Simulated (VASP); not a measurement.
# Si3Ge (R3m) in VASP: further runs

The runs below take Si3Ge through single point, with r2SCAN, PBE.

Everything below comes from runs of VASP 6.6.1. Logs are shortened: lines on timing, memory, paths and dates and some standing lists are left out, and cuts for length are marked.

### 1 The cell of the first run

It takes space group R3m (No. 160, trigonal). The conventional cell has a = 3.962 Å, b = 3.962 Å, c = 19.396 Å, α = 90.00°, β = 90.00°, γ = 120.00°. Si (site symmetry 3m) has 3 Si at 2.42 Å and 1 Ge at 2.45 Å within 3.2 Å. Within 3.2 Å of Si (site symmetry 3m) lie 1 Si at 2.40 Å and 3 Ge at 2.43 Å. Si (site symmetry 3m) has 4 Si at 2.40 to 2.42 Å within 3.2 Å. Within 3.2 Å of Ge (site symmetry 3m) lie 4 Si at 2.43 to 2.45 Å.

### 2 Single point, r2SCAN (volume changed by +6%)

The input, POSCAR:

```
Si3Ge
1.0
    1.9807536519      1.1435886541      6.4653318916
   -1.9807536519      1.1435886541      6.4653318916
    0.0000000000     -2.2871773083      6.4653318916
Si Ge
3 1
Direct
    1.0013363433      0.0013363433      0.0013363433
    0.4987055951      0.4987055951      0.4987055951
    0.3750071689      0.3750071689      0.3750071689
    0.8749508926      0.8749508926      0.8749508926
```

The input, INCAR.step1:

```
PREC = Accurate ; ENCUT = 520
ISMEAR = 0 ; SIGMA = 0.01
LREAL = F ; LASPH = T
NELM = 80 ; NBANDS = 21
GGA = PE ; ALGO = Normal
EDIFF = 1E-4 ; LWAVE = T
LCHARG = F
```

The input, INCAR.step2:

```
PREC = Accurate ; ENCUT = 520
EDIFF = 1E-7 ; ISMEAR = 0
SIGMA = 0.01 ; LREAL = F
LASPH = T ; NELM = 80
ALGO = Normal ; ISIF = 2
LWAVE = F ; LCHARG = F
METAGGA = R2SCAN ; LMIXTAU = T
NBANDS = 21 ; ISTART = 1
```

The input, KPOINTS:

```
regular mesh
0
Gamma
  6 6 6
```

Potentials or basis: VASP PAW PBE potentials, release 64 (Si, Ge_d).

Launch:

```bash
> cat potpaw_PBE.64/Si/POTCAR potpaw_PBE.64/Ge_d/POTCAR > POTCAR
> cp INCAR.step1 INCAR
> mpirun -np 1 vasp_std > vasp.out
> cp INCAR.step2 INCAR
> mpirun -np 1 vasp_std > vasp.out
```

OUTCAR:

```text
PREC = Accurate
   ENCUT = 520
   EDIFF = 1E-7
   ISMEAR = 0
   LREAL = F
   LASPH = T
   NELM = 80
   ISIF = 2
   METAGGA = R2SCAN
   ISTART = 1

 ion  position               nearest neighbor table
   1  0.001  0.001  0.001-   3 2.42   3 2.42   3 2.42   4 2.45
   2  0.499  0.499  0.499-   3 2.40   4 2.43   4 2.43   4 2.43
   3  0.375  0.375  0.375-   2 2.40   1 2.42   1 2.42   1 2.42
   4  0.875  0.875  0.875-   2 2.43   2 2.43   2 2.43   1 2.45

  LATTYP: Found a trigonal (rhomboedric) cell.
 ALAT       =     6.8579659162
 COS(alpha) =     0.8331599614

  Lattice vectors:

 A1 = (   1.9807536519,   1.1435886541,   6.4653318916)
 A2 = (  -1.9807536519,   1.1435886541,   6.4653318916)
 A3 = (   0.0000000000,  -2.2871773083,   6.4653318916)

Analysis of symmetry for initial positions (statically):
=====================================================================
 Subroutine PRICEL returns:
 Original cell was already a primitive cell.

 Routine SETGRP: Setting up the symmetry group for a
 trigonal (rhombohedral) supercell.

 Subroutine GETGRP returns: Found  6 space group operations
 (whereof  6 operations were pure point group operations)
 out of a pool of 12 trial point group operations.

The static configuration has the point symmetry C_3v.

Analysis of symmetry for dynamics (positions and initial velocities):
=====================================================================
 Subroutine PRICEL returns:
 Original cell was already a primitive cell.

 Routine SETGRP: Setting up the symmetry group for a
 trigonal (rhombohedral) supercell.

 Subroutine GETGRP returns: Found  6 space group operations
 (whereof  6 operations were pure point group operations)
 out of a pool of 12 trial point group operations.

The dynamic configuration has the point symmetry C_3v.

 Subroutine INISYM returns: Found  6 space group operations
 (whereof  6 operations are pure point group operations),
 and found     1 'primitive' translations

----------------------------------------------------------------------------------------

                                     Primitive cell

  volume of cell :      87.8704

  direct lattice vectors                    reciprocal lattice vectors
     1.980753652  1.143588654  6.465331892     0.252429170  0.145740049  0.051557034
    -1.980753652  1.143588654  6.465331892    -0.252429170  0.145740049  0.051557034
     0.000000000 -2.287177308  6.465331892     0.000000000 -0.291480098  0.051557034

  length of vectors
     6.857965916  6.857965916  6.857965916     0.296004688  0.296004688  0.296004688

  position of ions in fractional coordinates (direct lattice)
     0.001336343  0.001336343  0.001336343
     0.498705595  0.498705595  0.498705595
     0.375007169  0.375007169  0.375007169
     0.874950893  0.874950893  0.874950893

  ion indices of the primitive-cell ions
   primitive index   ion index
                 1           1
                 2           2
                 3           3
                 4           4

----------------------------------------------------------------------------------------

 KPOINTS: regular mesh

Automatic generation of k-mesh.
 Grid dimensions read from file:
 generate k-points for:    6    6    6

 Generating k-lattice:

  Cartesian coordinates                     Fractional coordinates (reciprocal lattice)
     0.042071528  0.024290008  0.008592839     0.166666667  0.000000000  0.000000000
    -0.042071528  0.024290008  0.008592839     0.000000000  0.166666667  0.000000000
     0.000000000 -0.048580016  0.008592839     0.000000000  0.000000000  0.166666667

  Length of vectors
     0.049334115  0.049334115  0.049334115

  Shift w.r.t. Gamma in fractional coordinates (k-lattice)
     0.000000000  0.000000000  0.000000000

 Subroutine IBZKPT returns following result:
 ===========================================

 Found     32 irreducible k-points:

 Following reciprocal coordinates:
            Coordinates               Weight
  0.000000  0.000000  0.000000      1.000000
  0.166667  0.000000 -0.000000      6.000000
  0.333333  0.000000 -0.000000      6.000000
  0.500000  0.000000 -0.000000      3.000000
  0.166667  0.166667 -0.000000      6.000000
  0.333333  0.166667  0.000000     12.000000
[... 16 lines left out ...]
  0.500000  0.500000  0.166667      6.000000
 -0.333333  0.500000  0.166667     12.000000
 [... further k-points ...]
   k-points           NKPTS =     32   k-points in BZ     NKDIM =     32   number of bands    NBANDS=     21
   number of dos      NEDOS =    301   number of ions     NIONS =      4
   total plane-waves  NPLWV = 157464
   dimension x,y,z NGX =    54 NGY =   54 NGZ =   54
   dimension x,y,z NGXF=   108 NGYF=  108 NGZF=  108
   ions per type =               3   1
   NGX,Y,Z   is equivalent  to a cutoff of  13.09, 13.09, 13.09 a.u.
   NGXF,Y,Z  is equivalent  to a cutoff of  26.18, 26.18, 26.18 a.u.
 SYSTEM =  unknown system
   PREC   = accura    normal or accurate (medium, high low for compatibility)
   ISTART =      1    job   : 0-new  1-cont  2-samecut
   ICHARG =      0    charge: 1-file 2-atom 10-const
   ISPIN  =      1    spin polarized calculation?
   LNONCOLLINEAR =      F non collinear calculations
   LSORBIT =      F    spin-orbit coupling
   LASPH  =      T    aspherical Exc in radial PAW
   ENCUT  =  520.0 eV  38.22 Ry    6.18 a.u.  12.75 12.75 12.75*2*pi/ulx,y,z
   NELM   =     80;   NELMIN=  2; NELMDL=  0     # of ELM steps
   EDIFF  = 0.1E-06   stopping-criterion for ELM
   LREAL  =      F    real-space projection
   EDIFFG = 0.1E-05   stopping-criterion for IOM
   NSW    =      0    number of steps for IOM
   IBRION =     -1    ionic relax: 0-MD 1-quasi-New 2-CG
   NFREE  =      0    steps in history (QN), initial steepest desc. (CG)
   ISIF   =      2    stress and relaxation
   ISYM   =      2    0-nonsym 1-usesym 2-fastsym
   POTIM  = 0.5000    time-step for ionic-motion
   TEBEG  =    0.0;   TEEND  =   0.0 temperature during run
   PSTRESS=    0.0 pullay stress
   NELECT =      26.0000    total number of electrons
   NUPDOWN=      -1.0000    fix difference up-down
   EMIN   =  10.00;   EMAX   =-10.00  energy-range for DOS
   EFERMI =   0.00;   METHOD = LEGACY
   ISMEAR =     0;   SIGMA  =   0.01  broadening in eV -4-tet -1-fermi 0-gaus
   EFERMI_NEDOS =   21; number of points for ismear=-14 and -15
   IALGO  =     38    algorithm
   IMIX   =      4    mixing-type and parameters
     AMIX     =   0.40;   BMIX     =  1.00
     AMIX_MAG =   1.60;   BMIX_MAG =  1.00
  volume/ion in A,a.u.               =      21.97       148.24
  Fermi-wavevector in a.u.,A,eV,Ry     =   1.090901  2.061503 16.191803  1.190064
  Thomas-Fermi vector in A             =   2.227135
   LORBIT       =      0    0 simple, 1 ext, 2 COOP (PROOUT), +10 PAW based schemes
   METAGGA = R2SCAN    functional components
   LHFCALC =     F    Hartree Fock is set to
   AEXX    =    0.0000 exact exchange contribution
   IVDW    =     0    specifies the selected vdW correction
   LEPSILON=     F    determine dielectric tensor
   LRPA    =     F    only Hartree local field effects (RPA)
 non-spin polarized calculation
 Gauss-broadening in eV      SIGMA  =   0.01
  energy-cutoff  :      520.00
  volume of cell :       87.87
 maximum number of plane-waves:      2413
 NGX is ok and might be reduce to    54
   NGX = 25   NGY = 25   NGZ = 25

 number of electron      26.0000004 magnetization

 Free energy of the ion-electron system (eV)
  ---------------------------------------------------
  ext. energy  EPLUGINS =         0.00000000
  ---------------------------------------------------
  free energy    TOTEN  =       -40.05641892 eV

  energy without entropy =      -40.05641892  energy(sigma->0) =      -40.05641892

 E-fermi :   4.9630     XC(G=0):  -9.8614

 val. band max:        4.9119314952   @ k =   0.0000   0.0000   0.0000
 cond. band min:       5.7790928618   @ k =   0.5000   0.5000  -0.0000
 fundamental gap:      0.8671613666
 Fermi energy:         4.9629603596

 k-point     1 :       0.0000    0.0000    0.0000
  band No.  band energies     occupation
      1     -19.9394      2.00000
      2     -19.9350      2.00000
      3     -19.9350      2.00000
      4     -19.9085      2.00000
      5     -19.9085      2.00000
      6      -7.4303      2.00000
[... 13 lines left out ...]
     20       8.6030      0.00000
     21      12.8445      0.00000

 k-point     2 :       0.1667    0.0000   -0.0000
  band No.  band energies     occupation
      1     -19.9387      2.00000
      2     -19.9351      2.00000
      3     -19.9335      2.00000
      4     -19.9090      2.00000
      5     -19.9079      2.00000
      6      -7.1059      2.00000
[... 13 lines left out ...]
     20       9.6246      0.00000
     21      12.0431      0.00000

 k-point     3 :       0.3333    0.0000   -0.0000
  band No.  band energies     occupation
      1     -19.9392      2.00000
      2     -19.9335      2.00000
      3     -19.9310      2.00000
      4     -19.9100      2.00000
      5     -19.9064      2.00000
      6      -6.1684      2.00000
[... 13 lines left out ...]
     20      11.5730      0.00000
     21      11.9649      0.00000

 k-point     4 :       0.5000    0.0000   -0.0000
  band No.  band energies     occupation
      1     -19.9399      2.00000
      2     -19.9324      2.00000
      3     -19.9299      2.00000
      4     -19.9104      2.00000
      5     -19.9054      2.00000
      6      -4.9865      2.00000
[... 13 lines left out ...]
     20      10.8576      0.00000
     21      11.4122      0.00000

 k-point     5 :       0.1667    0.1667   -0.0000
  band No.  band energies     occupation
      1     -19.9387      2.00000
      2     -19.9351      2.00000
      3     -19.9335      2.00000
      4     -19.9090      2.00000
      5     -19.9079      2.00000
      6      -7.0789      2.00000
[... 13 lines left out ...]
     20       9.9150      0.00000
     21      11.5644      0.00000

 k-point     6 :       0.3333    0.1667    0.0000
  band No.  band energies     occupation
      1     -19.9380      2.00000
      2     -19.9351      2.00000
      3     -19.9315      2.00000
      4     -19.9096      2.00000
      5     -19.9071      2.00000
      6      -6.4229      2.00000
[... 13 lines left out ...]
     20      10.2143      0.00000
     21      12.4343      0.00000

 k-point     7 :       0.5000    0.1667   -0.0000
  band No.  band energies     occupation
      1     -19.9381      2.00000
      2     -19.9333      2.00000
      3     -19.9305      2.00000
      4     -19.9097      2.00000
      5     -19.9064      2.00000
      6      -5.2342      2.00000
[... 13 lines left out ...]
     20      11.5245      0.00000
     21      12.2201      0.00000
[... 291 lines left out ...]
      1     -19.9379      2.00000
      2     -19.9351      2.00000
      3     -19.9315      2.00000
      4     -19.9096      2.00000
      5     -19.9071      2.00000
      6      -6.1822      2.00000
[... 13 lines left out ...]
     20      10.2315      0.00000
     21      12.1454      0.00000

 k-point    21 :      -0.3333    0.3333    0.1667
  band No.  band energies     occupation
      1     -19.9381      2.00000
      2     -19.9333      2.00000
      3     -19.9305      2.00000
      4     -19.9097      2.00000
      5     -19.9064      2.00000
      6      -5.0029      2.00000
[... 13 lines left out ...]
     20      11.4065      0.00000
     21      12.7441      0.00000

 k-point    22 :      -0.1667    0.3333    0.1667
  band No.  band energies     occupation
      1     -19.9381      2.00000
      2     -19.9333      2.00000
      3     -19.9305      2.00000
      4     -19.9097      2.00000
      5     -19.9064      2.00000
      6      -5.4077      2.00000
[... 13 lines left out ...]
     20      11.8639      0.00000
     21      12.3343      0.00000

 k-point    23 :       0.5000    0.5000    0.1667
  band No.  band energies     occupation
      1     -19.9392      2.00000
      2     -19.9335      2.00000
      3     -19.9310      2.00000
      4     -19.9100      2.00000
      5     -19.9064      2.00000
      6      -5.8455      2.00000
[... 13 lines left out ...]
     20      12.5152      0.00000
     21      12.7993      0.00000

 k-point    24 :      -0.3333    0.5000    0.1667
  band No.  band energies     occupation
      1     -19.9381      2.00000
      2     -19.9333      2.00000
      3     -19.9305      2.00000
      4     -19.9097      2.00000
      5     -19.9064      2.00000
      6      -5.0862      2.00000
[... 13 lines left out ...]
     20      12.4667      0.00000
     21      12.6964      0.00000

 [... further k-points ...]

------------------------ aborting loop because EDIFF is reached ----------------------------------------

  FORCE on cell =-STRESS in cart. coord.  units (eV):
  Direction    XX          YY          ZZ          XY          YZ          ZX
  --------------------------------------------------------------------------------------
  -------------------------------------------------------------------------------------
  Total       -2.5970299     -2.5970299     -2.6699948      0.0000000      0.0000000      0.0000000
  in kB      -47.3527452    -47.3527452    -48.6831442      0.0000000      0.0000000      0.0000000
  external PRESSURE =     -47.7962115 kB  Pullay stress =       0.0000000 kB

 VOLUME and BASIS-vectors are now :
 -----------------------------------------------------------------------------
  energy-cutoff  :      520.00
  volume of cell :       87.87
      direct lattice vectors                 reciprocal lattice vectors
     1.980753652  1.143588654  6.465331892     0.252429170  0.145740049  0.051557034
    -1.980753652  1.143588654  6.465331892    -0.252429170  0.145740049  0.051557034
     0.000000000 -2.287177308  6.465331892     0.000000000 -0.291480098  0.051557034

 POSITION                                       TOTAL-FORCE (eV/Angst)
 -----------------------------------------------------------------------------------
      0.00000     -0.00000      0.02592         0.000000     -0.000000      0.027102
      0.00000     -0.00000      9.67289         0.000000      0.000000     -0.025143
      0.00000     -0.00000      7.27364         0.000000     -0.000000      0.018706
      0.00000     -0.00000     16.97054         0.000000      0.000000     -0.020666
 -----------------------------------------------------------------------------------
    total drift:                                0.000000     -0.000000      0.004258

  FREE ENERGIE OF THE ION-ELECTRON SYSTEM (eV)
  ---------------------------------------------------
  free  energy   TOTEN  =       -40.0564189242 eV

  energy  without entropy=      -40.0564189242  energy(sigma->0) =      -40.05641892
```

Wall time 7.5 min (1 thread of Intel Xeon 6975P-C (Granite Rapids), shared host); peak memory 0.41 GiB.

What came out:

* Free energy: -40.0564 eV
* Pressure: -4.8 GPa
* Largest force: 0.027 eV/Å
* Band gap on the k mesh: 0.87 eV, indirect (least direct gap 1.22 eV)

Forces on the atoms (eV/Å):
```
Si   0.000  0.000  0.027
Si   0.000  0.000 -0.025
Si   0.000  0.000  0.019
Ge   0.000  0.000 -0.021
```

Stress tensor (GPa, compression positive):
```
-4.74  0.00  0.00
 0.00 -4.74  0.00
 0.00  0.00 -4.87
```

Levels at points of the mesh, in eV from the valence-band top:
| k point | band 11 | band 12 | band 13 | band 14 | band 15 | band 16 |
| --- | --- | --- | --- | --- | --- | --- |
| (0.00, 0.00, 0.00) | -0.03 | 0.00 | 0.00 | 1.22 | 2.36 | 2.65 |
| (0.50, 0.00, 0.00) | -3.50 | -2.37 | -2.17 | 1.58 | 1.95 | 4.60 |
| (0.50, 0.50, 0.00) | -2.92 | -1.28 | -1.28 | 0.87 | 1.05 | 1.41 |
| (0.50, 0.50, 0.50) | -0.98 | -0.66 | -0.66 | 1.76 | 1.79 | 3.49 |

Caveat: the cell differs from its parent crystal (volume changed by +6%); the PAW data sets were made with another functional, which shifts forces and pressure a little.

### 3 Single point, PBE

This run uses another cell than the first one, of 20.72 Å³/atom, 0.943 times its volume.

The input, INCAR:

```
SYSTEM = Si3Ge
PREC = Accurate
ENCUT = 520
EDIFF = 1E-6
ISMEAR = 0
SIGMA = 0.01
LREAL = .FALSE.
LASPH = .TRUE.
NELM = 60
ALGO = Normal
ISIF = 2
LWAVE = .FALSE.
LCHARG = .FALSE.
GGA = PE
NBANDS = 21
```

The input, KPOINTS:

```
regular mesh
0
G
  8 8 8
  0 0 0
```

The input, POSCAR:

```
Si3Ge
1.0
    1.9426527485      1.1215910873      6.3409676197
   -1.9426527485      1.1215910873      6.3409676197
    0.0000000000     -2.2431821746      6.3409676197
Si Ge
3 1
Direct
    1.0013363433      0.0013363433      0.0013363433
    0.4987055951      0.4987055951      0.4987055951
    0.3750071689      0.3750071689      0.3750071689
    0.8749508926      0.8749508926      0.8749508926
```

Potentials or basis: VASP PAW PBE potentials, release 64 (Si, Ge_d).

Launch:

```bash
> cat potpaw_PBE.64/Si/POTCAR potpaw_PBE.64/Ge_d/POTCAR > POTCAR
> mpirun -np 1 vasp_std > vasp.out
```

It took 2.5 min on 1 thread of Intel Xeon 6975P-C (Granite Rapids), shared host; peak memory 0.38 GiB.

Results (log left out):

* Free energy: -20.7181 eV
* Pressure: 1.8 GPa
* Largest force: 0.076 eV/Å
* Band gap on the k mesh: 0.57 eV, indirect (least direct gap 1.13 eV)

Forces on the atoms (eV/Å):
```
Si   0.000  0.000  0.072
Si   0.000  0.000 -0.076
Si   0.000  0.000 -0.002
Ge   0.000  0.000  0.006
```

Levels at points of the mesh, in eV from the valence-band top:
| k point | band 10 | band 11 | band 12 | band 13 | band 14 | band 15 | band 16 | band 17 |
| --- | --- | --- | --- | --- | --- | --- | --- | --- |
| (0.00, 0.00, 0.00) | -1.30 | -0.03 | 0.00 | 0.00 | 1.13 | 2.46 | 2.49 | 2.49 |
| (0.50, 0.00, 0.00) | -3.64 | -3.56 | -2.37 | -2.19 | 1.30 | 1.70 | 4.32 | 4.60 |
| (0.50, 0.50, 0.00) | -2.94 | -2.93 | -1.27 | -1.27 | 0.59 | 0.76 | 1.27 | 3.41 |
| (0.50, 0.50, 0.50) | -0.98 | -0.98 | -0.66 | -0.66 | 1.65 | 1.71 | 3.29 | 3.29 |
